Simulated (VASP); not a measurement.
# SnS (Pnma) in VASP: relaxation of cell and atoms with PBE+D4

Aim: the relaxation of cell and atoms of SnS with PBE+D4.

Everything below comes from runs of VASP 6.6.1. Logs are shortened: lines on timing, memory, paths and dates and some standing lists are left out, and cuts for length are marked.

## Step 1: The cell of the first run

It takes space group Pnma (No. 62, orthorhombic). Conventional cell: a = 11.200 Å, b = 3.987 Å, c = 4.334 Å, α = 90.00°, β = 90.00°, γ = 90.00°. Within 3.5 Å of Sn (site symmetry m) lie 6 S at 2.63 to 3.39 Å and 2 Sn at 3.49 Å. Within 3.5 Å of S (site symmetry m) lie 6 Sn at 2.63 to 3.39 Å.

## Step 2: Relaxation of cell and atoms, PBE+D4

The input, INCAR:

```
SYSTEM = SnS
PREC = Accurate
ENCUT = 500
EDIFF = 1E-7
ISMEAR = -1
SIGMA = 0.05
LREAL = .FALSE.
LASPH = .TRUE.
NELM = 120
ALGO = Normal
ISIF = 3
LWAVE = .FALSE.
LCHARG = .FALSE.
GGA = PE
IVDW = 13
IBRION = 2
NSW = 60
EDIFFG = -0.01
GGA_COMPAT = .FALSE.
NELMIN = 4
```

The input, KPOINTS:

```
Automatic mesh
0
G
  3 7 6
  0 0 0
```

The input, POSCAR:

```
SnS
1.0
   11.2000000000      0.0000000000      0.0000000000
    0.0000000000      3.9870000000      0.0000000000
    0.0000000000      0.0000000000      4.3340000000
Sn S
4 4
Direct
    0.8806000000      0.7500000000      0.8802000000
    0.6194000000      0.2500000000      0.3802000000
    0.3806000000      0.7500000000      0.6198000000
    0.1194000000      0.2500000000      0.1198000000
    0.1492000000      0.7500000000      0.5207000000
    0.3508000000      0.2500000000      0.0207000000
    0.6492000000      0.7500000000      0.9793000000
    0.8508000000      0.2500000000      0.4793000000
```

Potentials or basis: VASP PAW PBE potentials, release 64 (Sn_d, S).

Command:

```console
$ cat potpaw_PBE.64/Sn_d/POTCAR potpaw_PBE.64/S/POTCAR > POTCAR
$ mpirun -np 1 vasp_std > vasp.out
```

OUTCAR:

```text
SYSTEM = SnS
   PREC = Accurate
   ENCUT = 500
   EDIFF = 1E-7
   ISMEAR = -1
   LREAL = .FALSE.
   LASPH = .TRUE.
   NELM = 120
   ISIF = 3
   GGA = PE
   IVDW = 13
   IBRION = 2
   NSW = 60
   EDIFFG = -0.01
   NELMIN = 4

 ion  position               nearest neighbor table
   1  0.881  0.750  0.880-   7 2.63   8 2.67   8 2.67   4 3.49   4 3.49
   2  0.619  0.250  0.380-   8 2.63   7 2.67   7 2.67   3 3.49   3 3.49
   3  0.381  0.750  0.620-   5 2.63   6 2.67   6 2.67   2 3.49   2 3.49
   4  0.119  0.250  0.120-   6 2.63   5 2.67   5 2.67   1 3.49   1 3.49
   5  0.149  0.750  0.521-   3 2.63   4 2.67   4 2.67
   6  0.351  0.250  0.021-   4 2.63   3 2.67   3 2.67
   7  0.649  0.750  0.979-   1 2.63   2 2.67   2 2.67
   8  0.851  0.250  0.479-   2 2.63   1 2.67   1 2.67

  LATTYP: Found a simple orthorhombic cell.
 ALAT       =     3.9870000000
 B/A-ratio  =     1.0870328568
 C/A-ratio  =     2.8091296714

  Lattice vectors:

 A1 = (   0.0000000000,   3.9870000000,   0.0000000000)
 A2 = (   0.0000000000,   0.0000000000,   4.3340000000)
 A3 = (  11.2000000000,   0.0000000000,   0.0000000000)

Analysis of symmetry for initial positions (statically):
=====================================================================
 Subroutine PRICEL returns:
 Original cell was already a primitive cell.

 Routine SETGRP: Setting up the symmetry group for a
 simple orthorhombic supercell.

 Subroutine GETGRP returns: Found  8 space group operations
 (whereof  2 operations were pure point group operations)
 out of a pool of  8 trial point group operations.

The static configuration has the point symmetry S_2 .
 The point group associated with its full space group is D_2h.

Analysis of symmetry for dynamics (positions and initial velocities):
=====================================================================
 Subroutine PRICEL returns:
 Original cell was already a primitive cell.

 Routine SETGRP: Setting up the symmetry group for a
 simple orthorhombic supercell.

 Subroutine GETGRP returns: Found  8 space group operations
 (whereof  2 operations were pure point group operations)
 out of a pool of  8 trial point group operations.

The dynamic configuration has the point symmetry S_2 .
 The point group associated with its full space group is D_2h.

 Subroutine INISYM returns: Found  8 space group operations
 (whereof  2 operations are pure point group operations),
 and found     1 'primitive' translations

----------------------------------------------------------------------------------------

                                     Primitive cell

  volume of cell :     193.5322

  direct lattice vectors                    reciprocal lattice vectors
    11.200000000  0.000000000  0.000000000     0.089285714  0.000000000  0.000000000
     0.000000000  3.987000000  0.000000000     0.000000000  0.250815149  0.000000000
     0.000000000  0.000000000  4.334000000     0.000000000  0.000000000  0.230733733

  length of vectors
    11.200000000  3.987000000  4.334000000     0.089285714  0.250815149  0.230733733

  position of ions in fractional coordinates (direct lattice)
     0.880600000  0.750000000  0.880200000
     0.619400000  0.250000000  0.380200000
     0.380600000  0.750000000  0.619800000
     0.119400000  0.250000000  0.119800000
     0.149200000  0.750000000  0.520700000
     0.350800000  0.250000000  0.020700000
     0.649200000  0.750000000  0.979300000
     0.850800000  0.250000000  0.479300000

  ion indices of the primitive-cell ions
   primitive index   ion index
                 1           1
                 2           2
                 3           3
                 4           4
                 5           5
                 6           6
                 7           7
                 8           8

----------------------------------------------------------------------------------------

 KPOINTS: Automatic mesh

Automatic generation of k-mesh.
 Grid dimensions read from file:
 generate k-points for:    3    7    6

 Generating k-lattice:

  Cartesian coordinates                     Fractional coordinates (reciprocal lattice)
     0.029761905  0.000000000  0.000000000     0.333333333  0.000000000  0.000000000
     0.000000000  0.035830736  0.000000000     0.000000000  0.142857143  0.000000000
     0.000000000  0.000000000  0.038455622     0.000000000  0.000000000  0.166666667

  Length of vectors
     0.029761905  0.035830736  0.038455622

  Shift w.r.t. Gamma in fractional coordinates (k-lattice)
     0.000000000  0.000000000  0.000000000

 Subroutine IBZKPT returns following result:
 ===========================================

 Found     32 irreducible k-points:

 Following reciprocal coordinates:
            Coordinates               Weight
  0.000000  0.000000  0.000000      1.000000
  0.333333  0.000000  0.000000      2.000000
  0.000000  0.142857  0.000000      2.000000
  0.333333  0.142857  0.000000      4.000000
  0.000000  0.285714  0.000000      2.000000
  0.333333  0.285714  0.000000      4.000000
[... 16 lines left out ...]
  0.000000  0.428571  0.333333      4.000000
  0.333333  0.428571  0.333333      8.000000
 [... further k-points ...]
   k-points           NKPTS =     32   k-points in BZ     NKDIM =     32   number of bands    NBANDS=     48
   number of dos      NEDOS =    301   number of ions     NIONS =      8
   total plane-waves  NPLWV =  80640
   dimension x,y,z NGX =    84 NGY =   30 NGZ =   32
   dimension x,y,z NGXF=   168 NGYF=   60 NGZF=   64
   ions per type =               4   4
   NGX,Y,Z   is equivalent  to a cutoff of  12.47, 12.51, 12.27 a.u.
   NGXF,Y,Z  is equivalent  to a cutoff of  24.94, 25.02, 24.55 a.u.
 SYSTEM =  SnS
   PREC   = accura    normal or accurate (medium, high low for compatibility)
   ISTART =      0    job   : 0-new  1-cont  2-samecut
   ICHARG =      2    charge: 1-file 2-atom 10-const
   ISPIN  =      1    spin polarized calculation?
   LNONCOLLINEAR =      F non collinear calculations
   LSORBIT =      F    spin-orbit coupling
   LASPH  =      T    aspherical Exc in radial PAW
   ENCUT  =  500.0 eV  36.75 Ry    6.06 a.u.  20.42  7.27  7.90*2*pi/ulx,y,z
   NELM   =    120;   NELMIN=  4; NELMDL= -5     # of ELM steps
   EDIFF  = 0.1E-06   stopping-criterion for ELM
   LREAL  =      F    real-space projection
   EDIFFG = -.1E-01   stopping-criterion for IOM
   NSW    =     60    number of steps for IOM
   IBRION =      2    ionic relax: 0-MD 1-quasi-New 2-CG
   NFREE  =      1    steps in history (QN), initial steepest desc. (CG)
   ISIF   =      3    stress and relaxation
   ISYM   =      2    0-nonsym 1-usesym 2-fastsym
   POTIM  = 0.5000    time-step for ionic-motion
   TEBEG  =    0.0;   TEEND  =   0.0 temperature during run
   PSTRESS=    0.0 pullay stress
   NELECT =      80.0000    total number of electrons
   NUPDOWN=      -1.0000    fix difference up-down
   EMIN   =  10.00;   EMAX   =-10.00  energy-range for DOS
   EFERMI =   0.00;   METHOD = LEGACY
   ISMEAR =    -1;   SIGMA  =   0.05  broadening in eV -4-tet -1-fermi 0-gaus
   EFERMI_NEDOS =   21; number of points for ismear=-14 and -15
   IALGO  =     38    algorithm
   IMIX   =      4    mixing-type and parameters
     AMIX     =   0.40;   BMIX     =  1.00
     AMIX_MAG =   1.60;   BMIX_MAG =  1.00
  volume/ion in A,a.u.               =      24.19       163.25
  Fermi-wavevector in a.u.,A,eV,Ry     =   1.219515  2.304549 20.234810  1.487217
  Thomas-Fermi vector in A             =   2.354764
   LORBIT       =      0    0 simple, 1 ext, 2 COOP (PROOUT), +10 PAW based schemes
   GGA     = PE    functional components
   LHFCALC =     F    Hartree Fock is set to
   AEXX    =    0.0000 exact exchange contribution
   IVDW    =    13    specifies the selected vdW correction
   LEPSILON=     F    determine dielectric tensor
   LRPA    =     F    only Hartree local field effects (RPA)
 conjugate gradient relaxation of ions
 non-spin polarized calculation
  energy-cutoff  :      500.00
  volume of cell :      193.53
 maximum number of plane-waves:      4940
 NGX is ok and might be reduce to    84
   NGX = 41   NGY = 15   NGZ = 15

--------------------------------------- Ionic step        1  -------------------------------------------

 number of electron      80.0000033 magnetization

 Free energy of the ion-electron system (eV)
  ---------------------------------------------------
  ext. energy  EPLUGINS =         0.00000000
  ---------------------------------------------------
  free energy    TOTEN  =       -35.39576690 eV

  energy without entropy =      -35.39576152  energy(sigma->0) =      -35.39576421

------------------------ aborting loop because EDIFF is reached ----------------------------------------

  DFT-D4 for vdW energy calculation

  Edisp (eV):   -2.99358

  FORCE on cell =-STRESS in cart. coord.  units (eV):
  Direction    XX          YY          ZZ          XY          YZ          ZX
  --------------------------------------------------------------------------------------
  -------------------------------------------------------------------------------------
  Total       0.52330     0.26728     0.04319     0.00000     0.00000     0.00000
  in kB       4.33219     2.21272     0.35752     0.00000     0.00000     0.00000
  external pressure =        2.30 kB  Pullay stress =        0.00 kB
[... 115 lines left out ...]
  FREE ENERGIE OF THE ION-ELECTRON SYSTEM (eV)
  ---------------------------------------------------
  free  energy   TOTEN  =       -38.3922664789 eV

  energy  without entropy=      -38.3922606332  energy(sigma->0) =      -38.39226356

[... ionic steps 4 to 16 ...]

--------------------------------------- Ionic step       17  -------------------------------------------

 number of electron      80.0000006 magnetization

------------------------ aborting loop because EDIFF is reached ----------------------------------------

  DFT-D4 for vdW energy calculation

  Edisp (eV):   -3.03530
[... 81 lines left out ...]
  energy  without entropy=      -38.4015946177  energy(sigma->0) =      -38.40160123

--------------------------------------- Ionic step       19  -------------------------------------------

 number of electron      80.0000011 magnetization

 Free energy of the ion-electron system (eV)
  ---------------------------------------------------
  ext. energy  EPLUGINS =         0.00000000
  ---------------------------------------------------
  free energy    TOTEN  =       -35.36579811 eV

  energy without entropy =      -35.36578392  energy(sigma->0) =      -35.36579102

 E-fermi :   6.8478     XC(G=0):  -9.9422

 val. band max:        6.4016585687   @ k =   0.3333   0.0000   0.5000
 cond. band min:       7.2535079850   @ k =   0.0000   0.0000   0.0000
 fundamental gap:      0.8518494163
 Fermi energy:         6.8477609132

 k-point     1 :       0.0000    0.0000    0.0000
  band No.  band energies     occupation
      1     -14.9007      2.00000
      2     -14.8830      2.00000
      3     -14.8799      2.00000
      4     -14.8738      2.00000
      5     -14.8678      2.00000
      6     -14.8628      2.00000
[... 1213 lines left out ...]
     47      10.7015      0.00000
     48      10.8688      0.00000

 [... further k-points ...]

------------------------ aborting loop because EDIFF is reached ----------------------------------------

  DFT-D4 for vdW energy calculation

  Edisp (eV):   -3.03585

  FORCE on cell =-STRESS in cart. coord.  units (eV):
  Direction    XX          YY          ZZ          XY          YZ          ZX
  --------------------------------------------------------------------------------------
  -------------------------------------------------------------------------------------
  Total      -0.03795     0.05217    -0.02489     0.00000    -0.00000     0.00000
  in kB      -0.31960     0.43935    -0.20965     0.00000    -0.00000     0.00000
  external pressure =       -0.03 kB  Pullay stress =        0.00 kB
[... 23 lines left out ...]
  FREE ENERGIE OF THE ION-ELECTRON SYSTEM (eV)
  ---------------------------------------------------
  free  energy   TOTEN  =       -38.4016520553 eV

  energy  without entropy=      -38.4016378684  energy(sigma->0) =      -38.40164496

 reached required accuracy - stopping structural energy minimisation
```

Wall time 80 min (1 thread of Intel Xeon Platinum 8259CL at 2.50GHz (Skylake/Cascade Lake), shared host); peak memory 0.41 GiB.

Results:

| Property | Result |
| --- | --- |
| Free energy | -38.4017 eV |
| Relaxed volume | 23.78 Å³/atom |
| Relaxed cell | a = 11.158 Å, b = 3.991 Å, c = 4.271 Å, α = 90.00°, β = 90.00°, γ = 90.00° |
| Space group after relaxing (to 0.1 Å) | Pnma (No. 62) |
| Energy gained by relaxing | 1.5 meV/atom |
| Ionic steps | 19 |
| Pressure after relaxing | 0.0 GPa |
| Largest force after relaxing | 0.007 eV/Å |
| Band gap on the k mesh | 0.85 eV (least direct gap 0.90 eV) |
| Dispersion energy per atom | -0.379 eV |

Forces in eV/Å, atoms in the order of the input:
```
Sn  -0.001  0.000  0.007
Sn   0.001  0.000  0.007
Sn  -0.001  0.000 -0.007
Sn   0.001  0.000 -0.007
S    0.000  0.000 -0.002
S    0.000  0.000 -0.002
S    0.000  0.000  0.002
S    0.000  0.000  0.002
```

Step by step:
```tsv
step	energy change (eV)	largest force (eV/Å)	pressure (GPa)	volume (Å³)
1	0.0000	0.1077	0.23	193.53
2	-0.0029	0.0448	-0.17	194.51
3	-0.0029	0.0445	-0.16	194.51
4	-0.0042	0.0440	-0.17	194.02
5	-0.0078	0.0460	-0.09	192.57
6	-0.0091	0.0735	0.29	189.67
7	-0.0098	0.0650	0.11	190.84
8	-0.0106	0.0550	0.10	190.64
9	-0.0116	0.0354	0.07	190.25
10	-0.0111	0.0312	0.03	189.47
11	-0.0119	0.0222	0.05	189.98
12	-0.0120	0.0181	0.01	190.13
13	-0.0121	0.0143	-0.06	190.45
14	-0.0122	0.0108	-0.03	190.39
15	-0.0122	0.0118	-0.01	190.34
16	-0.0122	0.0148	0.03	190.25
17	-0.0122	0.0136	0.01	190.28
18	-0.0123	0.0106	0.01	190.27
19	-0.0123	0.0074	0.00	190.24
```

Final structure:
```
Sn S
1.0
    11.15850    0.00000    0.00000
     0.00000    3.99149    0.00000
     0.00000    0.00000    4.27137
Sn S
4 4
Direct
  0.88161 0.75000 0.88519
  0.61839 0.25000 0.38519
  0.38161 0.75000 0.61481
  0.11839 0.25000 0.11481
  0.14711 0.75000 0.52667
  0.35289 0.25000 0.02667
  0.64711 0.75000 0.97333
  0.85289 0.25000 0.47333
```

Caveat: spin-orbit coupling is left out, which moves the levels of the heavy elements; an odd mesh through Γ misses points on the zone boundary, where band edges can lie.
